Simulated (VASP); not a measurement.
# In2Se3 in VASP: single point with PBEsol+D3(BJ)

Aim: the single point of In2Se3 with PBEsol+D3(BJ).

Program: VASP 6.6.1. These are calculated values, not measurements. Logs are shortened: lines on timing, memory, paths and dates and some standing lists are left out, and cuts for length are marked.

### 1 The cell of the first run

The cell holds a sheet with vacuum, 5 atoms: a = 3.977 Å, b = 3.977 Å, c = 37.300 Å, α = 90.00°, β = 90.00°, γ = 120.00°.

### 2 Single point, PBEsol+D3(BJ)

File INCAR:

```
PREC     = Accurate       # precision mode
ENCUT    = 400            # plane-wave cutoff, eV
EDIFF    = 1E-6           # SCF threshold, eV
ISMEAR   = 0              # smearing method
SIGMA    = 0.03           # smearing width, eV
LREAL    = F              # projectors in reciprocal space
LASPH    = T              # aspherical terms in the spheres
NELM     = 120            # most SCF steps
ALGO     = Normal         # electronic algorithm
ISIF     = 2              # what is computed and relaxed
LWAVE    = F              # write WAVECAR
LCHARG   = F              # write CHGCAR
LDIPOL   = T            
IDIPOL   = 3            
DIPOL    = 0.5 0.5 0.278
GGA      = PS             # functional
IVDW     = 12             # dispersion correction
NBANDS   = 30             # bands
GGA_COMPAT= F            
NELMDL   = -8
```

File KPOINTS:

```
Automatic mesh
0
Gamma
  12 12 1
```

File POSCAR:

```
In2Se3
1.0
    3.9772941129      0.0000000000      0.0000000000
   -1.9886470565      3.4444377401      0.0000000000
    0.0000000000      0.0000000000     37.2999999992
Se In
3 2
Direct
    0.3333333333      0.6666666667      0.1858198376
    0.6666666667      0.3333333333      0.2867481238
    0.3333333333      0.6666666667      0.3667475055
    0.6666666667      0.3333333333      0.2197191678
    0.0000000000      0.0000000000      0.3310457942
```

Potentials or basis: VASP PAW PBE potentials, release 64 (Se, In_d).

The run is started by

```sh
> cat potpaw_PBE.64/Se/POTCAR potpaw_PBE.64/In_d/POTCAR > POTCAR
> mpirun -np 1 vasp_std > vasp.out
```

OUTCAR:

```text
PREC = Accurate
   ENCUT = 400
   EDIFF = 1E-6
   ISMEAR = 0
   LREAL = F
   LASPH = T
   NELM = 120
   ISIF = 2
   GGA = PS
   IVDW = 12
   NELMDL = -8
 IVDW          = 12

 ion  position               nearest neighbor table
   1  0.333  0.667  0.186-   4 2.62   4 2.62   4 2.62
   2  0.667  0.333  0.287-   4 2.50   5 2.83   5 2.83   5 2.83
   3  0.333  0.667  0.367-   5 2.65   5 2.65   5 2.65
   4  0.667  0.333  0.220-   2 2.50   1 2.62   1 2.62   1 2.62
   5  0.000  0.000  0.331-   3 2.65   3 2.65   3 2.65   2 2.83   2 2.83   2 2.83

  LATTYP: Found a hexagonal cell.
 ALAT       =     3.9772941129
 C/A-ratio  =     9.3782352877

  Lattice vectors:

 A1 = (   3.9772941129,   0.0000000000,   0.0000000000)
 A2 = (  -1.9886470565,   3.4444377401,   0.0000000000)
 A3 = (   0.0000000000,   0.0000000000,  37.2999999992)

Analysis of symmetry for initial positions (statically):
=====================================================================
 Subroutine PRICEL returns:
 Original cell was already a primitive cell.

 Routine SETGRP: Setting up the symmetry group for a
 hexagonal supercell.

 Subroutine GETGRP returns: Found  6 space group operations
 (whereof  6 operations were pure point group operations)
 out of a pool of 24 trial point group operations.

The static configuration has the point symmetry C_3v.

Analysis of symmetry for dynamics (positions and initial velocities):
=====================================================================
 Subroutine PRICEL returns:
 Original cell was already a primitive cell.

 Routine SETGRP: Setting up the symmetry group for a
 hexagonal supercell.

 Subroutine GETGRP returns: Found  6 space group operations
 (whereof  6 operations were pure point group operations)
 out of a pool of 24 trial point group operations.

The dynamic configuration has the point symmetry C_3v.

 Subroutine INISYM returns: Found  6 space group operations
 (whereof  6 operations are pure point group operations),
 and found     1 'primitive' translations

----------------------------------------------------------------------------------------

                                     Primitive cell

  volume of cell :     510.9929

  direct lattice vectors                    reciprocal lattice vectors
     3.977294113  0.000000000  0.000000000     0.251427220  0.145161573  0.000000000
    -1.988647057  3.444437740  0.000000000     0.000000000  0.290323146  0.000000000
     0.000000000  0.000000000 37.299999999     0.000000000  0.000000000  0.026809651

  length of vectors
     3.977294113  3.977294113 37.299999999     0.290323146  0.290323146  0.026809651

  position of ions in fractional coordinates (direct lattice)
     0.333333333  0.666666667  0.185819838
     0.666666667  0.333333333  0.286748124
     0.333333333  0.666666667  0.366747506
     0.666666667  0.333333333  0.219719168
     0.000000000  0.000000000  0.331045794

  ion indices of the primitive-cell ions
   primitive index   ion index
                 1           1
                 2           2
                 3           3
                 4           4
                 5           5

----------------------------------------------------------------------------------------

 KPOINTS: Automatic mesh

Automatic generation of k-mesh.
 Grid dimensions read from file:
 generate k-points for:   12   12    1

 Generating k-lattice:

  Cartesian coordinates                     Fractional coordinates (reciprocal lattice)
     0.020952268  0.012096798  0.000000000     0.083333333 -0.000000000  0.000000000
     0.000000000  0.024193595  0.000000000     0.000000000  0.083333333  0.000000000
     0.000000000  0.000000000  0.026809651     0.000000000  0.000000000  1.000000000

  Length of vectors
     0.024193595  0.024193595  0.026809651

  Shift w.r.t. Gamma in fractional coordinates (k-lattice)
     0.000000000  0.000000000  0.000000000

 Subroutine IBZKPT returns following result:
 ===========================================

 Found     19 irreducible k-points:

 Following reciprocal coordinates:
            Coordinates               Weight
  0.000000  0.000000  0.000000      1.000000
  0.083333  0.000000  0.000000      6.000000
  0.166667  0.000000  0.000000      6.000000
  0.250000  0.000000  0.000000      6.000000
  0.333333  0.000000  0.000000      6.000000
  0.416667  0.000000  0.000000      6.000000
[... 11 lines left out ...]
  0.333333  0.250000  0.000000     12.000000
  0.333333  0.333333  0.000000      2.000000
   k-points           NKPTS =     19   k-points in BZ     NKDIM =     19   number of bands    NBANDS=     30
   number of dos      NEDOS =    301   number of ions     NIONS =      5
   total plane-waves  NPLWV = 196000
   dimension x,y,z NGX =    28 NGY =   28 NGZ =  250
   dimension x,y,z NGXF=    56 NGYF=   56 NGZF=  500
   ions per type =               3   2
   NGX,Y,Z   is equivalent  to a cutoff of  11.70, 11.70, 11.14 a.u.
   NGXF,Y,Z  is equivalent  to a cutoff of  23.41, 23.41, 22.28 a.u.
 SYSTEM =  unknown system
   PREC   = accura    normal or accurate (medium, high low for compatibility)
   ISTART =      0    job   : 0-new  1-cont  2-samecut
   ICHARG =      2    charge: 1-file 2-atom 10-const
   ISPIN  =      1    spin polarized calculation?
   LNONCOLLINEAR =      F non collinear calculations
   LSORBIT =      F    spin-orbit coupling
   LASPH  =      T    aspherical Exc in radial PAW
   ENCUT  =  400.0 eV  29.40 Ry    5.42 a.u.   6.49  6.49 60.83*2*pi/ulx,y,z
   NELM   =    120;   NELMIN=  2; NELMDL= -8     # of ELM steps
   EDIFF  = 0.1E-05   stopping-criterion for ELM
   LREAL  =      F    real-space projection
[... 7 lines left out ...]
   TEBEG  =    0.0;   TEEND  =   0.0 temperature during run
   PSTRESS=    0.0 pullay stress
   NELECT =      44.0000    total number of electrons
   NUPDOWN=      -1.0000    fix difference up-down
   EMIN   =  10.00;   EMAX   =-10.00  energy-range for DOS
   EFERMI =   0.00;   METHOD = LEGACY
   ISMEAR =     0;   SIGMA  =   0.03  broadening in eV -4-tet -1-fermi 0-gaus
   EFERMI_NEDOS =   21; number of points for ismear=-14 and -15
   IALGO  =     38    algorithm
   IMIX   =      4    mixing-type and parameters
     AMIX     =   0.40;   BMIX     =  1.00
     AMIX_MAG =   1.60;   BMIX_MAG =  1.00
  volume/ion in A,a.u.               =     102.20       689.67
  Fermi-wavevector in a.u.,A,eV,Ry     =   0.722915  1.366112  7.110494  0.522607
  Thomas-Fermi vector in A             =   1.812999
   LORBIT       =      0    0 simple, 1 ext, 2 COOP (PROOUT), +10 PAW based schemes
   GGA     = PS    functional components
   LHFCALC =     F    Hartree Fock is set to
   AEXX    =    0.0000 exact exchange contribution
   IVDW    =    12    specifies the selected vdW correction
   LEPSILON=     F    determine dielectric tensor
   LRPA    =     F    only Hartree local field effects (RPA)
 non-spin polarized calculation
 Gauss-broadening in eV      SIGMA  =   0.03
  energy-cutoff  :      400.00
  volume of cell :      510.99
 maximum number of plane-waves:      9385
 NGX is ok and might be reduce to    28
   NGX = 13   NGY = 13   NGZ =121

 number of electron      44.0000006 magnetization

 dipolmoment           0.000000      0.000000      0.096665 electrons x Angstroem

 Free energy of the ion-electron system (eV)
  ---------------------------------------------------
  ext. energy  EPLUGINS =         0.00000000
  ---------------------------------------------------
  free energy    TOTEN  =       -19.87314438 eV

  energy without entropy =      -19.87314438  energy(sigma->0) =      -19.87314438

 E-fermi :  -2.9670     XC(G=0):  -2.7324

 val. band max:       -3.1703088228   @ k =   0.1667   0.0000   0.0000
 cond. band min:      -2.3239241620   @ k =   0.0000   0.0000   0.0000
 fundamental gap:      0.8463846608
 Fermi energy:        -2.9670246808

 k-point     1 :       0.0000    0.0000    0.0000
  band No.  band energies     occupation
      1     -18.0222      2.00000
      2     -17.8444      2.00000
      3     -17.8444      2.00000
      4     -17.7198      2.00000
      5     -17.7198      2.00000
      6     -16.9583      2.00000
[... 22 lines left out ...]
     29       1.8118      0.00000
     30       2.0783      0.00000

 k-point     2 :       0.0833    0.0000    0.0000
  band No.  band energies     occupation
      1     -18.0243      2.00000
      2     -17.8719      2.00000
      3     -17.8397      2.00000
      4     -17.7264      2.00000
      5     -17.7195      2.00000
      6     -16.9955      2.00000
[... 22 lines left out ...]
     29       1.8524      0.00000
     30       2.1412      0.00000

 k-point     3 :       0.1667    0.0000    0.0000
  band No.  band energies     occupation
      1     -18.0422      2.00000
      2     -17.9232      2.00000
      3     -17.8277      2.00000
      4     -17.7368      2.00000
      5     -17.7178      2.00000
      6     -17.0759      2.00000
[... 22 lines left out ...]
     29       2.0680      0.00000
     30       2.3908      0.00000

 k-point     4 :       0.2500    0.0000    0.0000
  band No.  band energies     occupation
      1     -18.0947      2.00000
      2     -17.9448      2.00000
      3     -17.8134      2.00000
      4     -17.7462      2.00000
      5     -17.7133      2.00000
      6     -17.1697      2.00000
[... 451 lines left out ...]
     29       3.6137      0.00000
     30       3.7704      0.00000

 k-point    18 :       0.3333    0.2500    0.0000
  band No.  band energies     occupation
      1     -18.2115      2.00000
      2     -17.9365      2.00000
      3     -17.8094      2.00000
      4     -17.7404      2.00000
      5     -17.7149      2.00000
      6     -17.2482      2.00000
[... 22 lines left out ...]
     29       3.7143      0.00000
     30       4.0889      0.00000

 k-point    19 :       0.3333    0.3333    0.0000
  band No.  band energies     occupation
      1     -18.2154      2.00000
      2     -17.9353      2.00000
      3     -17.8116      2.00000
      4     -17.7298      2.00000
      5     -17.7252      2.00000
      6     -17.2283      2.00000
[... 22 lines left out ...]
     29       4.2073      0.00000
     30       4.2121      0.00000

------------------------ aborting loop because EDIFF is reached ----------------------------------------

 vacuum level on the upper side and lower side of the slab       (xc-potential included)         0.622        -0.634

 Edisp (eV)   -1.17297

 E8    (eV) :    -0.8104

  FORCE on cell =-STRESS in cart. coord.  units (eV):
  Direction    XX          YY          ZZ          XY          YZ          ZX
  --------------------------------------------------------------------------------------
  -------------------------------------------------------------------------------------
  Total       0.03726     0.03726     0.04669    -0.00000     0.00000    -0.00000
  in kB       0.11683     0.11683     0.14639    -0.00000     0.00000    -0.00000
  external pressure =        0.13 kB  Pullay stress =        0.00 kB

 VOLUME and BASIS-vectors are now :
 -----------------------------------------------------------------------------
  energy-cutoff  :      400.00
  volume of cell :      510.99
      direct lattice vectors                 reciprocal lattice vectors
     3.977294113  0.000000000  0.000000000     0.251427220  0.145161573  0.000000000
    -1.988647057  3.444437740  0.000000000     0.000000000  0.290323146  0.000000000
     0.000000000  0.000000000 37.299999999     0.000000000  0.000000000  0.026809651

 POSITION                                       TOTAL-FORCE (eV/Angst)
 -----------------------------------------------------------------------------------
     -0.00000      2.29629      6.93108         0.000000     -0.000000     -0.021470
      1.98865      1.14815     10.69571         0.000000     -0.000000     -0.003831
     -0.00000      2.29629     13.67968         0.000000     -0.000000      0.013166
      1.98865      1.14815      8.19552        -0.000000      0.000000      0.009238
      0.00000      0.00000     12.34801         0.000000     -0.000000      0.002898
 -----------------------------------------------------------------------------------
    total drift:                               -0.000001      0.000000      0.000939

  FREE ENERGIE OF THE ION-ELECTRON SYSTEM (eV)
  ---------------------------------------------------
  free  energy   TOTEN  =       -21.0461184554 eV

  energy  without entropy=      -21.0461184554  energy(sigma->0) =      -21.04611846

 vacuum level on the upper side and lower side of the slab         3.120         1.843
```

Wall time 7.9 min (1 thread of AMD EPYC 7R43 (Zen 3), shared host); peak memory 0.5 GiB.

What came out:

```
Free energy                : -21.0461 eV
Largest force              : 0.021 eV/Å
Band gap on the k mesh     : 0.85 eV (least direct gap 0.90 eV)
Dispersion energy per atom : -0.235 eV
```

Forces in eV/Å, atoms in the order of the input:
```
Se   0.000  0.000 -0.021
Se   0.000  0.000 -0.004
Se   0.000  0.000  0.013
In   0.000  0.000  0.009
In   0.000  0.000  0.003
```

Levels at points of the mesh, in eV from the valence-band top:
```
           k point  band 18  band 19  band 20  band 21  band 22  band 23  band 24  band 25  band 26  band 27
(0.00, 0.00, 0.00)    -1.19    -0.43    -0.43    -0.06    -0.06     0.85     2.14     3.50     4.61     4.86
(0.50, 0.00, 0.00)    -2.51    -2.17    -1.86    -0.84    -0.21     1.48     1.88     2.73     4.55     5.46
```

Caveat: the PAW data sets were made with another functional, which shifts forces and pressure a little; spin-orbit coupling is left out, which moves the levels of the heavy elements.
